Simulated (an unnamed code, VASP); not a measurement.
## ReCl in VASP and in the unnamed code

File INCAR:

```
SYSTEM = ReCl
ALGO = Normal ; EDIFF = 1E-7
EDIFFG = -0.04 ; ENCUT = 600
GGA = PE ; IBRION = 2
ISIF = 3 ; ISMEAR = 0
ISPIN = 2 ; LASPH = .True.
LCHARG = .False. ; LMAXMIX = 4
LORBIT = 11 ; LREAL = .False.
LWAVE = .False. ; MAGMOM = 2.41 0
NELM = 150 ; NSW = 90
PREC = Accurate ; SIGMA = 0.1
```

File KPOINTS:

```
k-points
0
Gamma
  6 6 6
  0 0 0
```

POSCAR

```
ReCl
1.0
    0.0000000000      2.7341958444      2.7341958444
    2.7341958444      0.0000000000      2.7341958444
    2.7341958444      2.7341958444      0.0000000000
Re Cl
1 1
Direct
    0.0000000000      0.0000000000      0.0000000000
    0.5000000000      0.5000000000      0.5000000000
```

Input for the unnamed code:

```yaml
crystal:
  lattice:
    - [0.0, 2.7341958444, 2.7341958444]
    - [2.7341958444, 0.0, 2.7341958444]
    - [2.7341958444, 2.7341958444, 0.0]
  atoms:
    - { symbol: Re, position: [0.0, 0.0, 0.0], spin: 2.41 }
    - { symbol: Cl, position: [0.5, 0.5, 0.5] }
basis:
  ecutwfc: 420
kpoints:
  mp_grid: { grid: [6, 6, 6] }
hamiltonian:
  xc: pbe
scf:
  occupations: { method: gaussian, width: 0.1 }
  lower_state_search: "off"
output:
  forces: true
  stress: true
  eigenvalues: true
  populations: true
magnetization:
  spin_polarized: true
relax:
  adjacent_minimum: "off"
  f_tol: 0.04
  max_steps: 70
  cell: { stress_tol: 0.4 }
```

Alike in both runs: task relaxation of cell and atoms; functional PBE; k mesh 6 × 6 × 6; occupations gaussian, width 0.1 eV; collinear spin.

```csv
,VASP,unnamed code
version,VASP 6.6.1,unnamed code
potentials or method,"VASP PAW PBE potentials, release 64 (Re, Cl)","scalar-relativistic, plane waves, PAW"
plane-wave cutoff (eV),600,420
valence electrons in the cell,14,22
```

VASP gave:

```
gap on the k mesh at the Fermi level, each at its own relaxed structure (eV)  : none
net moment per atom (μB)                                                      : 0.94
size of the moment on the site where the two differ most (μB)                 : 1.73
relaxed volume (Å³/atom)                                                      : 16.57
relaxed length of the cell vector where the two differ most in proportion (Å) : 3.606
```

Problem. What did the unnamed code give for the same quantities?

Solution. gap on the k mesh at the Fermi level, each at its own relaxed structure (eV): none; net moment per atom (μB): 0.84; size of the moment on the site where the two differ most (μB): 1.24; relaxed volume (Å³/atom): 16.19; relaxed length of the cell vector where the two differ most in proportion (Å): 3.577.

The net moments are unlike, so the other rows may belong to different states. Site moments also hang on the region over which each program counts them. A gap of «none» marks a metal or a gap that the smearing closes. VASP's potentials hold 14 valence electrons a cell and the unnamed code's 22, so a difference there can come from the potentials and not from the codes.

Spin-orbit coupling is off throughout. Noted on VASP's run: the volume moved by over 15 %.

Time and hardware:

|  | VASP | unnamed code |
| --- | --- | --- |
| wall time | not given | 7.7 s |
| run on | 1 core | 1 thread |
| processor | Intel Xeon 6975P-C (Granite Rapids) | Arm Neoverse V1 |
| launch command | `mpirun -np 1 vasp_std > vasp.out` | `dft run input.yaml --threads 1 --pin off --max-ram 2560MiB --backend cpu --events-out ev --progress --plain --runs-dir out` |

Each run was timed once on a shared host, so it is rough. The unnamed code's time covers its whole relaxation, of 4 steps. The unnamed code was a development build. These times show the scale of the cost.
